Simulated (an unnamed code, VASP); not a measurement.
One calculation of SnTe3, two programs

INCAR

```
SYSTEM = SnTe3
PREC = Accurate ; ENCUT = 600
EDIFF = 1E-7 ; ISMEAR = 0
SIGMA = 0.1 ; LREAL = .False.
LASPH = .True. ; NELM = 80
ALGO = Normal ; ISIF = 3
LWAVE = .False. ; LCHARG = .False.
GGA = PE ; IBRION = 2
NSW = 90 ; EDIFFG = -0.04
```

File KPOINTS:

```
regular mesh
0
Gamma
  4 4 4
  0 0 0
```

POSCAR

```
SnTe3
1.0
    0.0000000000      4.1529587000      4.1529587000
    4.1529587000      0.0000000000      4.1529587000
    4.1529587000      4.1529587000      0.0000000000
Sn Te
1 3
Direct
    0.0000000000      0.0000000000      0.0000000000
    0.5000000000      0.5000000000      0.5000000000
    0.7500000000      0.7500000000      0.7500000000
    0.2500000000      0.2500000000      0.2500000000
```

Input for the unnamed code:

```yaml
crystal:
  lattice:
    - [0.0, 4.1529587, 4.1529587]
    - [4.1529587, 0.0, 4.1529587]
    - [4.1529587, 4.1529587, 0.0]
  atoms:
    - { symbol: Sn, position: [0.0, 0.0, 0.0] }
    - { symbol: Te, position: [0.5, 0.5, 0.5] }
    - { symbol: Te, position: [0.75, 0.75, 0.75] }
    - { symbol: Te, position: [0.25, 0.25, 0.25] }
basis:
  ecutwfc: 420
kpoints:
  mp_grid: { grid: [4, 4, 4] }
hamiltonian:
  xc: pbe
scf:
  occupations: { method: gaussian, width: 0.1 }
  lower_state_search: "off"
output:
  forces: true
  stress: true
  eigenvalues: true
relax:
  adjacent_minimum: "off"
  f_tol: 0.04
  max_steps: 70
  cell: { stress_tol: 0.4 }
```

Alike in both runs: task relaxation of cell and atoms; functional PBE; k mesh 4 × 4 × 4; occupations gaussian, width 0.1 eV; no spin polarisation.

|  | VASP | unnamed code |
| --- | --- | --- |
| version | VASP 6.6.1 | unnamed code |
| potentials or method | VASP PAW PBE potentials, release 64 (Sn_d, Te), cutoff 600 eV | scalar-relativistic, plane waves, PAW |
| valence electrons in the cell | 32 | 62 |

|  | VASP | unnamed code | unnamed code less VASP |
| --- | --- | --- | --- |
| gap on the k mesh at the Fermi level, each at its own relaxed structure (eV) | none | none | - |
| relaxed volume (Å³/atom) | 29.02 | 29.05 | +0.027 |
| relaxed length of the cell vector where the two differ most in proportion (Å) | 5.475 | 5.477 | +0.0017 |

A gap of «none» marks a metal or a gap that the smearing closes. VASP's potentials hold 32 valence electrons a cell and the unnamed code's 62, so a difference there can come from the potentials and not from the codes.

Spin-orbit coupling is off throughout. Noted on VASP's run: the volume moved by over 15 %.

Run times:

- unnamed code: 20 s of wall time on 1 thread of an Intel Xeon at 2.7 GHz, started by `dft run input.yaml --threads 1 --pin off --max-ram 2560MiB --backend cpu --events-out ev --progress --plain --runs-dir out`.

Each time is that of a single run on a host shared with other jobs, which can slow it. The unnamed code's time covers its whole relaxation, of 5 steps. The unnamed code was a development build. These times show the scale of the cost.
